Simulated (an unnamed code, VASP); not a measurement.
**BN: VASP beside the unnamed code**

```
CELL_PARAMETERS angstrom
2.50055 0.00000 0.00000
-1.25027 2.16554 0.00000
0.00000 0.00000 40.10570
ATOMIC_POSITIONS crystal
B 0.33333 0.66667 0.03992
B 0.33333 0.66667 0.20332
B 0.33333 0.66667 0.36618
B 0.33333 0.66667 0.52911
B 0.66667 0.33333 0.12181
B 0.66667 0.33333 0.28474
B 0.66667 0.33333 0.44761
B 0.66667 0.33333 0.61100
N 0.66667 0.33333 0.03986
N 0.66667 0.33333 0.20332
N 0.66667 0.33333 0.36618
N 0.66667 0.33333 0.52912
N 0.33333 0.66667 0.12181
N 0.33333 0.66667 0.28474
N 0.33333 0.66667 0.44761
N 0.33333 0.66667 0.61106
```

Alike in both runs: functional r2SCAN; dispersion rVV10; k mesh 12 × 12 × 1; no spin polarisation.

The unnamed code relaxed the structure, and its values are those at the end. VASP's run is a single point on that final structure, the one shown.

|  | VASP | unnamed code |
| --- | --- | --- |
| version | VASP 6.6.1 | unnamed code |
| potentials or method | VASP PAW PBE potentials, release 64 (B, N) | scalar-relativistic, plane waves, PAW |
| plane-wave cutoff (eV) | 580 | 560 |
| occupations | gaussian, width 0.01 eV | fixed |
| valence electrons in the cell | 64 | 64 |

```csv
,VASP,unnamed code,unnamed code less VASP
gap on the k mesh at the Fermi level (eV),4.81,4.77,-0.038
least direct gap on the mesh (eV),5.26,5.23,-0.034
```

VASP's potentials were made for PBE, not for r2SCAN.

Run times:

- unnamed code: 267 s of wall time on 4 threads of an Arm Neoverse N1, started by `dft run input.yaml --threads 4 --pin off --max-ram 8192MiB --backend cpu --events-out ev --progress --plain --runs-dir out`.

Each time is that of a single run on a host shared with other jobs, which can slow it. The unnamed code's time covers its whole relaxation, of 10 steps. The unnamed code was a development build.
